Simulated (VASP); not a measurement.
The system is CuI.

```
CELL_PARAMETERS angstrom
0.00000 3.01204 3.01204
3.01204 0.00000 3.01204
3.01204 3.01204 0.00000
ATOMIC_POSITIONS crystal
Cu 0.25000 0.25000 0.25000
I 0.00000 0.00000 0.00000
```

Base run:

```yaml
Program: VASP 6.6.1
Functional: PBE
Potentials_or_basis: VASP PAW PBE potentials, release 64 (Cu, I)
Cutoff: 520 eV
k_mesh: 5 × 5 × 5
Occupations: gaussian, width 0.01 eV
Spin: no spin polarisation
```

Its results: band gap on the k mesh 1.19 eV; pressure 1.2 GPa.

After a change of settings the same cell gave: band gap on the k mesh 1.67 eV; pressure 0.0 GPa. Which change was it?
A. functional from PBE to HSE06; k mesh from 5 × 5 × 5 to 4 × 4 × 4
B. functional from PBE to r2SCAN; k mesh from 5 × 5 × 5 to 6 × 6 × 6
C. k mesh from 5 × 5 × 5 to 6 × 6 × 6; occupations from gaussian, width 0.01 eV to methfessel-paxton, width 0.001 eV
D. k mesh from 5 × 5 × 5 to 6 × 6 × 6

B.

Caveats: spin-orbit coupling is left out, which moves the levels of the heavy elements; the PAW data sets were made with another functional, which shifts forces and pressure a little (at least some runs).

Timing: 7 timed runs behind this (inputs of 2 atoms) took 12 s to 14 min of wall time each (median 18 s), on one MPI rank of Intel Xeon Platinum 8259CL (Skylake/Cascade Lake). For example: PBE single point (4 runs), 12 to 18 s each; HSE06 single point, 7.9 min. The times give a sense of scale, and aren't a controlled comparison. The hosts were shared with other jobs.
